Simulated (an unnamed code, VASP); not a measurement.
## Br in VASP and in the unnamed code

```xyz
4
Lattice="5.2855 -2.3584 0.0000 5.2855 2.3584 0.0000 0.0000 0.0000 8.9702" Properties=species:S:1:pos:R:3 pbc="T T T"
Br    5.2855   -1.7767    1.0261
Br    5.2855   -0.5817    5.5112
Br    5.2855    1.7767    7.9440
Br    5.2855    0.5817    3.4589
```

Alike in both runs: task single point; functional revPBE; k mesh 7 × 7 × 4; occupations fermi-dirac, width 0.05 eV; no spin polarisation.

|  | VASP | unnamed code |
| --- | --- | --- |
| version | VASP 6.6.1 | unnamed code |
| potentials or method | VASP PAW PBE potentials, release 64 (Br) | plane waves (420 eV) with PAW, scalar-relativistic |
| plane-wave cutoff (eV) | 520 | 420 |
| valence electrons in the cell | 28 | 28 |

|  | VASP | unnamed code | unnamed code less VASP |
| --- | --- | --- | --- |
| pressure (GPa) | 0.0 | 0.0 | 0.00 |

VASP's potentials were made for PBE, not for revPBE. With one functional, cell and mesh, what is left measures potentials, basis and numerics.
